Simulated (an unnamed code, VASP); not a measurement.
# Two plane-wave programs on Mg3NbO2

INCAR

```
ALGO = Normal ; EDIFF = 1E-7
EDIFFG = -0.04 ; ENCUT = 750
GGA = PE ; GGA_COMPAT = False
IBRION = 2 ; ISIF = 3
ISMEAR = 0 ; LASPH = True
LCHARG = False ; LREAL = False
LWAVE = False ; NELM = 120
NELMIN = 4 ; NSW = 90
PREC = Accurate ; SIGMA = 0.1
```

File KPOINTS:

```
k-points
0
Gamma
  6 6 4
```

File POSCAR:

```
Mg3NbO2
1.0
    4.7412716900      0.0000000000      0.0000000000
   -2.3706358500      4.1060617300      0.0000000000
    0.0000000000      0.0000000000      4.2129304000
Mg Nb O
3 1 2
Direct
    0.5197700900      0.4802299100      0.5000000000
    0.5197700900      0.0395401900      0.5000000000
    0.9604598100      0.4802299100      0.5000000000
    0.3333333300      0.6666666700      0.0000000000
    0.3333333300      0.6666666700      0.5000000000
    0.0000000000      0.0000000000      0.0000000000
```

Input for the unnamed code:

```yaml
crystal:
  lattice:
    - [4.74127169, 0.0, 0.0]
    - [-2.37063585, 4.10606173, 0.0]
    - [0.0, 0.0, 4.2129304]
  atoms:
    - { symbol: Mg, position: [0.51977009, 0.48022991, 0.5] }
    - { symbol: Mg, position: [0.51977009, 0.03954019, 0.5] }
    - { symbol: Mg, position: [0.96045981, 0.48022991, 0.5] }
    - { symbol: Nb, position: [0.33333333, 0.66666667, 0.0] }
    - { symbol: O, position: [0.33333333, 0.66666667, 0.5] }
    - { symbol: O, position: [0.0, 0.0, 0.0] }
basis:
  ecutwfc: 420
kpoints:
  mp_grid: { grid: [6, 6, 4] }
hamiltonian:
  xc: pbe
scf:
  occupations: { method: gaussian, width: 0.1 }
  lower_state_search: "off"
output:
  forces: true
  stress: true
  eigenvalues: true
relax:
  adjacent_minimum: "off"
  f_tol: 0.04
  max_steps: 70
  cell: { stress_tol: 0.4 }
```

Alike in both runs: task relaxation of cell and atoms; functional PBE; k mesh 6 × 6 × 4; occupations gaussian, width 0.1 eV; no spin polarisation.

```csv
,VASP,unnamed code
version,VASP 6.6.1,unnamed code
potentials or method,"VASP PAW PBE potentials, release 64 (Mg_sv, Nb_sv, O), cutoff 750 eV","scalar-relativistic, plane waves, PAW"
valence electrons in the cell,55,55
```

```tsv
	VASP	unnamed code	unnamed code less VASP
gap on the k mesh at the Fermi level, each at its own relaxed structure (eV)	none	none	-
relaxed volume (Å³/atom)	21.75	23.59	+1.834
relaxed length of the cell vector where the two differ most in proportion (Å)	6.105	6.403	+0.2976
```

A gap of «none» marks a metal or a gap that the smearing closes. One of these differences is far larger than is usual between the two programs; its cause wasn't traced.

The k mesh is coarse, so the values compare programs but aren't converged. Noted on VASP's run: the volume moved by over 15 %.

Run times:

- unnamed code: 86 s of wall time on 1 thread of an Intel Xeon Platinum 8488C (Sapphire Rapids), started by `dft run input.yaml --threads 1 --pin off --max-ram 2560MiB --backend cpu --events-out ev --progress --plain --runs-dir out`.

Each time is that of a single run on a shared host, so it is rough. The unnamed code's time covers its whole relaxation, of 18 steps. The unnamed code was a development build. These times show the scale of the cost.
